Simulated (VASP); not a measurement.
# SmHfW (P4/mmm) in VASP: single point with PBE

Aim: the single point of SmHfW with PBE.

Program: VASP 6.6.1. These are calculated values, not measurements. Logs are shortened: lines on timing, memory, paths and dates and some standing lists are left out, and cuts for length are marked.

## 1. The cell of the first run

It takes space group P4/mmm (No. 123, tetragonal). Conventional cell: a = 3.447 Å, b = 3.447 Å, c = 4.842 Å, α = 90.00°, β = 90.00°, γ = 90.00°. Sm (site symmetry 4/mmm) has 2 Hf at 2.42 Å and 4 W at 2.44 Å within 3.2 Å. Hf (site symmetry 4/mmm) has 2 Sm at 2.42 Å within 3.2 Å. Within 3.2 Å of W (site symmetry 4/mmm) lie 4 Sm at 2.44 Å.

## 2. Single point, PBE

File INCAR:

```
SYSTEM = SmHfW
ALGO = Normal
EDIFF = 1E-6
ENCUT = 520
GGA = PE
ISIF = 2
ISMEAR = 0
LASPH = .True.
LCHARG = .False.
LREAL = .False.
LWAVE = .False.
NBANDS = 27
NELM = 80
PREC = Accurate
SIGMA = 0.1
```

File KPOINTS:

```
k-points
0
Gamma
  6 6 4
  0 0 0
```

File POSCAR:

```
SmHfW
1.0
    3.4469802700      0.0000000000      0.0000000000
    0.0000000000      3.4469802700      0.0000000000
    0.0000000000      0.0000000000      4.8419715700
Sm Hf W
1 1 1
Direct
    0.5000000000      0.5000000000      0.0000000000
    0.5000000000      0.5000000000      0.5000000000
    0.0000000000      0.0000000000      0.0000000000
```

Potentials or basis: VASP PAW PBE potentials, release 64 (Sm, Hf_pv, W_sv).

Started as:

```bash
> cat potpaw_PBE.64/Sm/POTCAR potpaw_PBE.64/Hf_pv/POTCAR potpaw_PBE.64/W_sv/POTCAR > POTCAR
> mpirun -np 1 vasp_std > vasp.out
```

OUTCAR:

```text
SYSTEM = SmHfW
   EDIFF = 1E-6
   ENCUT = 520
   GGA = PE
   ISIF = 2
   ISMEAR = 0
   LASPH = .True.
   LREAL = .False.
   NELM = 80
   PREC = Accurate

 ion  position               nearest neighbor table
   1  0.500  0.500  0.000-   2 2.42   2 2.42   3 2.44   3 2.44   3 2.44   3 2.44
   2  0.500  0.500  0.500-   1 2.42   1 2.42   3 3.44   3 3.44   3 3.44   3 3.44   3 3.44   3 3.44
                             3 3.44   3 3.44
   3  0.000  0.000  0.000-   1 2.44   1 2.44   1 2.44   1 2.44   2 3.44   2 3.44   2 3.44   2 3.44
                             2 3.44   2 3.44   2 3.44   2 3.44

  LATTYP: Found a simple tetragonal cell.
 ALAT       =     3.4469802700
 C/A-ratio  =     1.4046995314

  Lattice vectors:

 A1 = (   3.4469802700,   0.0000000000,   0.0000000000)
 A2 = (   0.0000000000,   3.4469802700,   0.0000000000)
 A3 = (   0.0000000000,   0.0000000000,   4.8419715700)

Analysis of symmetry for initial positions (statically):
=====================================================================
 Subroutine PRICEL returns:
 Original cell was already a primitive cell.

 Routine SETGRP: Setting up the symmetry group for a
 simple tetragonal supercell.

 Subroutine GETGRP returns: Found 16 space group operations
 (whereof 16 operations were pure point group operations)
 out of a pool of 16 trial point group operations.

The static configuration has the point symmetry D_4h.

Analysis of symmetry for dynamics (positions and initial velocities):
=====================================================================
 Subroutine PRICEL returns:
 Original cell was already a primitive cell.

 Routine SETGRP: Setting up the symmetry group for a
 simple tetragonal supercell.

 Subroutine GETGRP returns: Found 16 space group operations
 (whereof 16 operations were pure point group operations)
 out of a pool of 16 trial point group operations.

The dynamic configuration has the point symmetry D_4h.

 Subroutine INISYM returns: Found 16 space group operations
 (whereof 16 operations are pure point group operations),
 and found     1 'primitive' translations

----------------------------------------------------------------------------------------

                                     Primitive cell

  volume of cell :      57.5307

  direct lattice vectors                    reciprocal lattice vectors
     3.446980270  0.000000000  0.000000000     0.290109000  0.000000000  0.000000000
     0.000000000  3.446980270  0.000000000     0.000000000  0.290109000  0.000000000
     0.000000000  0.000000000  4.841971570     0.000000000  0.000000000  0.206527441

  length of vectors
     3.446980270  3.446980270  4.841971570     0.290109000  0.290109000  0.206527441

  position of ions in fractional coordinates (direct lattice)
     0.500000000  0.500000000  0.000000000
     0.500000000  0.500000000  0.500000000
     0.000000000  0.000000000  0.000000000

  ion indices of the primitive-cell ions
   primitive index   ion index
                 1           1
                 2           2
                 3           3

----------------------------------------------------------------------------------------

 KPOINTS: k-points

Automatic generation of k-mesh.
 Grid dimensions read from file:
 generate k-points for:    6    6    4

 Generating k-lattice:

  Cartesian coordinates                     Fractional coordinates (reciprocal lattice)
     0.048351500  0.000000000  0.000000000     0.166666667  0.000000000  0.000000000
     0.000000000  0.048351500  0.000000000     0.000000000  0.166666667  0.000000000
     0.000000000  0.000000000  0.051631860     0.000000000  0.000000000  0.250000000

  Length of vectors
     0.048351500  0.048351500  0.051631860

  Shift w.r.t. Gamma in fractional coordinates (k-lattice)
     0.000000000  0.000000000  0.000000000

 Subroutine IBZKPT returns following result:
 ===========================================

 Found     30 irreducible k-points:

 Following reciprocal coordinates:
            Coordinates               Weight
  0.000000  0.000000  0.000000      1.000000
  0.166667  0.000000  0.000000      4.000000
  0.333333  0.000000  0.000000      4.000000
  0.500000  0.000000  0.000000      2.000000
  0.166667  0.166667  0.000000      4.000000
  0.333333  0.166667  0.000000      8.000000
[... 16 lines left out ...]
  0.333333  0.000000  0.500000      4.000000
  0.500000  0.000000  0.500000      2.000000
 [... further k-points ...]
   k-points           NKPTS =     30   k-points in BZ     NKDIM =     30   number of bands    NBANDS=     27
   number of dos      NEDOS =    301   number of ions     NIONS =      3
   total plane-waves  NPLWV =  28224
   dimension x,y,z NGX =    28 NGY =   28 NGZ =   36
   dimension x,y,z NGXF=    56 NGYF=   56 NGZF=   72
   ions per type =               1   1   1
   NGX,Y,Z   is equivalent  to a cutoff of  13.50, 13.50, 12.36 a.u.
   NGXF,Y,Z  is equivalent  to a cutoff of  27.01, 27.01, 24.72 a.u.
 SYSTEM =  SmHfW
   PREC   = accura    normal or accurate (medium, high low for compatibility)
   ISTART =      0    job   : 0-new  1-cont  2-samecut
   ICHARG =      2    charge: 1-file 2-atom 10-const
   ISPIN  =      1    spin polarized calculation?
   LNONCOLLINEAR =      F non collinear calculations
   LSORBIT =      F    spin-orbit coupling
   LASPH  =      T    aspherical Exc in radial PAW
   ENCUT  =  520.0 eV  38.22 Ry    6.18 a.u.   6.41  6.41  9.00*2*pi/ulx,y,z
   NELM   =     80;   NELMIN=  2; NELMDL= -5     # of ELM steps
   EDIFF  = 0.1E-05   stopping-criterion for ELM
   LREAL  =      F    real-space projection
   EDIFFG = 0.1E-04   stopping-criterion for IOM
   NSW    =      0    number of steps for IOM
   IBRION =     -1    ionic relax: 0-MD 1-quasi-New 2-CG
   NFREE  =      0    steps in history (QN), initial steepest desc. (CG)
   ISIF   =      2    stress and relaxation
   ISYM   =      2    0-nonsym 1-usesym 2-fastsym
   POTIM  = 0.5000    time-step for ionic-motion
   TEBEG  =    0.0;   TEEND  =   0.0 temperature during run
   PSTRESS=    0.0 pullay stress
   NELECT =      40.0000    total number of electrons
   NUPDOWN=      -1.0000    fix difference up-down
   EMIN   =  10.00;   EMAX   =-10.00  energy-range for DOS
   EFERMI =   0.00;   METHOD = LEGACY
   ISMEAR =     0;   SIGMA  =   0.10  broadening in eV -4-tet -1-fermi 0-gaus
   EFERMI_NEDOS =   21; number of points for ismear=-14 and -15
   IALGO  =     38    algorithm
   IMIX   =      4    mixing-type and parameters
     AMIX     =   0.40;   BMIX     =  1.00
     AMIX_MAG =   1.60;   BMIX_MAG =  1.00
  volume/ion in A,a.u.               =      19.18       129.41
  Fermi-wavevector in a.u.,A,eV,Ry     =   1.450312  2.740693 28.618576  2.103406
  Thomas-Fermi vector in A             =   2.567939
   LORBIT       =      0    0 simple, 1 ext, 2 COOP (PROOUT), +10 PAW based schemes
   GGA     = PE    functional components
   LHFCALC =     F    Hartree Fock is set to
   AEXX    =    0.0000 exact exchange contribution
   IVDW    =     0    specifies the selected vdW correction
   LEPSILON=     F    determine dielectric tensor
   LRPA    =     F    only Hartree local field effects (RPA)
 non-spin polarized calculation
 Gauss-broadening in eV      SIGMA  =   0.10
  energy-cutoff  :      520.00
  volume of cell :       57.53
 maximum number of plane-waves:      1572
 NGX is ok and might be reduce to    28
   NGX = 13   NGY = 13   NGZ = 19

 number of electron      40.0000000 magnetization

 Free energy of the ion-electron system (eV)
  ---------------------------------------------------
  ext. energy  EPLUGINS =         0.00000000
  ---------------------------------------------------
  free energy    TOTEN  =       -22.75113682 eV

  energy without entropy =      -22.70048373  energy(sigma->0) =      -22.72581028

 E-fermi :   6.6379     XC(G=0): -12.2270

 val. band max:        6.6313109749   @ k =   0.1667   0.1667   0.5000
 cond. band min:       6.6393236371   @ k =   0.3333   0.0000   0.0000
 fundamental gap:      0.0080126622
 Fermi energy:         6.6379461559

 k-point     1 :       0.0000    0.0000    0.0000
  band No.  band energies     occupation
      1     -67.0658      2.00000
      2     -32.4115      2.00000
      3     -31.5972      2.00000
      4     -31.5972      2.00000
      5     -31.2719      2.00000
      6     -24.8233      2.00000
[... 19 lines left out ...]
     26       6.8253      0.00804
     27       9.3876      0.00000

 k-point     2 :       0.1667    0.0000    0.0000
  band No.  band energies     occupation
      1     -67.0648      2.00000
      2     -32.7787      2.00000
      3     -31.5830      2.00000
      4     -31.2677      2.00000
      5     -31.1822      2.00000
      6     -24.8199      2.00000
[... 19 lines left out ...]
     26       7.2227      0.00000
     27       8.1571      0.00000

 k-point     3 :       0.3333    0.0000    0.0000
  band No.  band energies     occupation
      1     -67.0627      2.00000
      2     -33.1964      2.00000
      3     -31.5546      2.00000
      4     -31.2591      2.00000
      5     -30.6653      2.00000
      6     -24.8132      2.00000
[... 19 lines left out ...]
     26       7.8716      0.00000
     27       7.9175      0.00000

 k-point     4 :       0.5000    0.0000    0.0000
  band No.  band energies     occupation
      1     -67.0617      2.00000
      2     -33.3526      2.00000
      3     -31.5403      2.00000
      4     -31.2548      2.00000
      5     -30.4577      2.00000
      6     -24.8098      2.00000
[... 19 lines left out ...]
     26       8.1822      0.00000
     27       8.4072      0.00000
[... 516 lines left out ...]
      4     -31.2671      2.00000
      5     -31.2231      2.00000
      6     -24.2425      2.00000
[... 19 lines left out ...]
     26       7.4172      0.00000
     27       9.8474      0.00000

 k-point    23 :       0.3333    0.0000    0.5000
  band No.  band energies     occupation
      1     -67.0627      2.00000
      2     -33.2790      2.00000
      3     -31.5545      2.00000
      4     -31.2601      2.00000
      5     -30.7305      2.00000
      6     -24.2286      2.00000
[... 19 lines left out ...]
     26       8.3239      0.00000
     27       9.8297      0.00000

 k-point    24 :       0.5000    0.0000    0.5000
  band No.  band energies     occupation
      1     -67.0617      2.00000
      2     -33.4303      2.00000
      3     -31.5402      2.00000
      4     -31.2566      2.00000
      5     -30.5303      2.00000
      6     -24.2384      2.00000
[... 19 lines left out ...]
     26       9.6654      0.00000
     27       9.9761      0.00000

 [... further k-points ...]
[... 5 lines left out ...]
  --------------------------------------------------------------------------------------
  -------------------------------------------------------------------------------------
  Total        7.6680319      7.6680319      7.6374025      0.0000000      0.0000000     -0.0000000
  in kB      213.5475830    213.5475830    212.6945850      0.0000000      0.0000000     -0.0000000
  external PRESSURE =     213.2632503 kB  Pullay stress =       0.0000000 kB

 VOLUME and BASIS-vectors are now :
 -----------------------------------------------------------------------------
  energy-cutoff  :      520.00
  volume of cell :       57.53
      direct lattice vectors                 reciprocal lattice vectors
     3.446980270  0.000000000  0.000000000     0.290109000  0.000000000  0.000000000
     0.000000000  3.446980270  0.000000000     0.000000000  0.290109000  0.000000000
     0.000000000  0.000000000  4.841971570     0.000000000  0.000000000  0.206527441

 POSITION                                       TOTAL-FORCE (eV/Angst)
 -----------------------------------------------------------------------------------
      1.72349      1.72349      0.00000         0.000000      0.000000      0.000000
      1.72349      1.72349      2.42099         0.000000      0.000000      0.000000
      0.00000      0.00000      0.00000         0.000000      0.000000      0.000000
 -----------------------------------------------------------------------------------
    total drift:                                0.000000      0.000000     -0.000000

  FREE ENERGIE OF THE ION-ELECTRON SYSTEM (eV)
  ---------------------------------------------------
  free  energy   TOTEN  =       -22.7511368214 eV

  energy  without entropy=      -22.7004837301  energy(sigma->0) =      -22.72581028
```

Run time: 89 s. Hardware: 1 thread of Intel Xeon Platinum 8488C (Sapphire Rapids), shared host; peak memory 0.22 GiB.

Results:

| Item | Value |
| --- | --- |
| Free energy | -22.7511 eV |
| Pressure | 21.3 GPa |
| Band gap on the k mesh | zero (band 20 reaches 6.67 eV, above the bottom of band 21 at 6.25 eV) |

Stress tensor (GPa, compression positive):
```
21.35  0.00  0.00
 0.00 21.35  0.00
 0.00  0.00 21.27
```

Levels at points of the mesh, in eV from the Fermi level:
```tsv
k point	band 17	band 18	band 19	band 20	band 21	band 22	band 23	band 24
(0.00, 0.00, 0.00)	-2.21	-0.24	-0.12	-0.03	0.05	0.11	0.11	0.12
(0.50, 0.00, 0.00)	-1.21	-0.91	-0.62	-0.03	-0.01	0.17	0.23	1.23
(0.50, 0.50, 0.00)	-0.15	-0.15	-0.10	0.03	0.03	0.03	0.23	0.37
(0.00, 0.00, 0.50)	-1.17	-1.13	-1.07	-0.38	-0.38	-0.06	0.00	0.13
(0.50, 0.00, 0.50)	-0.75	-0.34	-0.16	-0.05	0.29	0.30	1.33	1.57
(0.50, 0.50, 0.50)	-1.00	-0.95	-0.14	-0.14	-0.08	0.19	0.21	0.31
```

Caveat: spin-orbit coupling is left out, which moves the levels of the heavy elements; without U or exact exchange the f levels are misplaced, which can close gaps and shift moments and volumes.
